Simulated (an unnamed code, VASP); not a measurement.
# MgO2 in VASP and in the unnamed code

The input INCAR:

```
SYSTEM = MgO2
PREC = Accurate
ENCUT = 520
EDIFF = 1E-6
ISMEAR = 0
SIGMA = 0.05
LREAL = .False.
LASPH = .True.
NELM = 80
ALGO = Normal
ISIF = 2
LWAVE = .False.
LCHARG = .False.
GGA = PS
NBANDS = 14
```

KPOINTS

```
Automatic mesh
0
Gamma
  12 12 12
  0 0 0
```

Contents of POSCAR:

```
MgO2
1.0
    1.6529038465      0.9543044807      3.5463885580
   -1.6529038465      0.9543044807      3.5463885580
    0.0000000000     -1.9086089614      3.5463885580
Mg O
1 2
Direct
    0.0000000000      0.0000000000      0.0000000000
    0.4287860000      0.4287860000      0.4287860000
    0.5712140000      0.5712140000      0.5712140000
```

Input for the unnamed code:

```yaml
crystal:
  lattice:
    - [1.6529038465, 0.9543044807, 3.546388558]
    - [-1.6529038465, 0.9543044807, 3.546388558]
    - [0.0, -1.9086089614, 3.546388558]
  atoms:
    - { symbol: Mg, position: [0.0, 0.0, 0.0] }
    - { symbol: O, position: [0.428786, 0.428786, 0.428786] }
    - { symbol: O, position: [0.571214, 0.571214, 0.571214] }
basis:
  ecutwfc: 420
kpoints:
  mp_grid: { grid: [12, 12, 12] }
hamiltonian:
  xc: pbesol
scf:
  occupations: { method: gaussian, width: 0.05 }
output:
  forces: true
  stress: true
  eigenvalues: true
```

Change from the starting cell: strain +0.030 along x and y, +0.015 along z, atoms carried along.

Alike in both runs: task single point; functional PBEsol; k mesh 12 × 12 × 12; occupations gaussian, width 0.05 eV; no spin polarisation.

|  | VASP | unnamed code |
| --- | --- | --- |
| version | VASP 6.6.1 | unnamed code |
| potentials or method | VASP PAW PBE potentials, release 64 (Mg, O) | scalar-relativistic, plane waves, PAW |
| plane-wave cutoff (eV) | 520 | 420 |
| valence electrons in the cell | 14 | 22 |

VASP gave:

```
gap on the k mesh at the Fermi level (eV)                     : 1.98
least direct gap on the mesh (eV)                             : 1.98
pressure (GPa)                                                : -12.0
traceless stress, the component that is largest in VASP (GPa) : -1.15
rms of the force components (eV/Å)                            : 0.090
```

**Question.** Which values does the unnamed code return?

**Answer.** gap on the k mesh at the Fermi level (eV): 2.00; least direct gap on the mesh (eV): 2.00; pressure (GPa): -11.7; traceless stress, the component that is largest in VASP (GPa): -2.03; rms of the force components (eV/Å): 0.166.

VASP's potentials were made for PBE, not for PBEsol. Atom by atom the forces differ by 0.076 eV/Å (rms over components). VASP's potentials hold 14 valence electrons a cell and the unnamed code's 22, so a difference there can come from the potentials and not from the codes.

Run times:

- unnamed code: 3.7 s of wall time on 1 thread of an Arm Neoverse V2, started by `dft run input.yaml --threads 1 --pin off --max-ram 2560MiB --backend cpu --events-out ev --progress --plain --runs-dir out`.

Each run was timed once on a shared host, so it is rough. A run may also have computed things that aren't shown. The unnamed code was a development build. These times show the scale of the cost.
